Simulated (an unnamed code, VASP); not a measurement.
Two plane-wave programs on C

```
C
1.0
     1.22905    0.70959    3.28297
    -1.22905    0.70959    3.28297
     0.00000   -1.41918    3.28297
C
2
Direct
  0.16831 0.16831 0.18241
  0.83169 0.83169 0.81759
```

Change from the starting cell: mode 4 frozen in at +0.063 Å and mode 6 at -0.020 Å (largest displacements).

Alike in both runs: task single point; functional PBEsol; dispersion D3(BJ); k mesh 15 × 15 × 15; occupations gaussian, width 0.05 eV; no spin polarisation.

|  | VASP | unnamed code |
| --- | --- | --- |
| version | VASP 6.6.1 | unnamed code |
| potentials or method | VASP PAW PBE potentials, release 64 (C) | scalar-relativistic, plane waves, PAW |
| plane-wave cutoff (eV) | 520 | 520 |
| valence electrons in the cell | 8 | 8 |

The unnamed code gave:

```
gap on the k mesh at the Fermi level (eV)                     : 0.02
least direct gap on the mesh (eV)                             : 0.02
pressure (GPa)                                                : -0.2
traceless stress, the component that is largest in VASP (GPa) : 5.45
rms of the force components (eV/Å)                            : 1.760
```

What did VASP give for the same quantities?

gap on the k mesh at the Fermi level (eV): 0.02; least direct gap on the mesh (eV): 0.02; pressure (GPa): 0.5; traceless stress, the component that is largest in VASP (GPa): 5.96; rms of the force components (eV/Å): 1.758.

VASP's potentials were made for PBE, not for PBEsol, and the unnamed code warns of the same on its side. Atom by atom the forces differ by 0.008 eV/Å (rms over components).

Time and hardware:

- unnamed code: 10 s of wall time on 1 thread of an AMD EPYC 7R43 (Zen 3), started by `dft run input.yaml --threads 1 --pin off --max-ram 2048MiB --backend cpu --events-out ev --progress --plain --runs-dir out`.

Each time is that of a single run on a shared host, so it is rough. A run may also have computed things that aren't shown. The unnamed code was a development build.
